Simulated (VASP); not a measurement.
A run of VASP 6.6.1 is set up as follows.

Contents of INCAR:

```
  PREC = Accurate
  ENCUT = 500
  EDIFF = 1E-6
  ISMEAR = -1
  SIGMA = 0.02
  LREAL = False
  LASPH = True
  NELM = 120
  ALGO = Normal
  ISIF = 2
  LWAVE = False
  LCHARG = False
  GGA = PE
  NBANDS = 16
  GGA_COMPAT = False
```

The input KPOINTS:

```
Automatic mesh
0
Gamma
  12 12 11
```

Contents of POSCAR:

```
NbTe
1.0
    3.7029743866      0.0000000000      0.0000000000
   -1.8514871933      3.2068698884      0.0000000000
    0.0000000000      0.0000000000      3.6942110000
Te Nb
1 1
Direct
    0.6666666667      0.3333333333      0.0270693796
    0.0000000000      0.0000000000      0.5000000000
```

Potentials or basis: VASP PAW PBE potentials, release 64 (Te, Nb_sv).

Run with:

```sh
$ cat potpaw_PBE.64/Te/POTCAR potpaw_PBE.64/Nb_sv/POTCAR > POTCAR
$ mpirun -np 1 vasp_std > vasp.out
```

(1) Predict the largest force.

(2) Predict the band gap on the k mesh.

## Answers

(1) 0.971 eV/Å.

(2) zero (an odd number of electrons rules out a gap without spin polarisation).

Caveat: spin-orbit coupling is left out, which moves the levels of the heavy elements; an odd number of electrons without spin polarisation forces a metal; a magnetic or distorted state may lie lower.

Time and hardware: the PBE single point behind this (2 atoms in its input) took 2 min of wall time on one MPI rank of Intel Xeon 8481C. The host was shared, so the time is rough.
